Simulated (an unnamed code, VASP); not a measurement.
LiNbO3: VASP beside the unnamed code

```
CELL_PARAMETERS angstrom
2.54030 1.46664 4.55931
-2.54030 1.46664 4.55931
0.00000 -2.93328 4.55931
ATOMIC_POSITIONS crystal
Li 0.27803 0.27803 0.27803
Li 0.77803 0.77803 0.77803
Nb 0.99534 0.99534 0.99534
Nb 0.49534 0.49534 0.49534
O 0.09686 0.36666 0.71241
O 0.71241 0.09686 0.36666
O 0.36666 0.71241 0.09686
O 0.21241 0.86666 0.59686
O 0.86666 0.59686 0.21241
O 0.59686 0.21241 0.86666
```

Change from the starting cell: volume scaled by 0.96, ions relaxed.

Alike in both runs: functional PBE; k mesh 7 × 7 × 7; occupations fermi-dirac, width 0.02 eV; no spin polarisation.

The unnamed code relaxed the structure, and its values are those at the end. VASP's run is a single point on that final structure, the one shown.

|  | VASP | unnamed code |
| --- | --- | --- |
| version | VASP 6.6.1 | unnamed code |
| potentials or method | VASP PAW PBE potentials, release 64 (Li_sv, Nb_sv, O) | plane-wave PAW, scalar-relativistic |
| plane-wave cutoff (eV) | 520 | 420 |
| valence electrons in the cell | 68 | 68 |

```csv
,VASP,unnamed code,unnamed code less VASP
gap on the k mesh at the Fermi level (eV),3.59,3.60,+0.014
rms of the force components (eV/Å),0.009,0.006,-0.0028
```

The functional is the same, so the differences come from potentials, cutoffs and numerics. The unnamed code's warnings: stress scf threshold loose.

Noted on VASP's run: the cutoff is under 1.25 times that of the potentials, so the pressure is a little rough.

Cost of the runs:

- unnamed code: 24 s of wall time on 4 threads of an Intel Xeon Platinum 8259CL (Skylake/Cascade Lake), started by `dft run input.yaml --threads 4 --pin off --max-ram 8192MiB --backend cpu --events-out ev --progress --plain --runs-dir out`.

Each run was timed once on a shared host, so it is rough. The unnamed code's time covers its whole relaxation, of 5 steps. The unnamed code was a development build. These times show the scale of the cost.
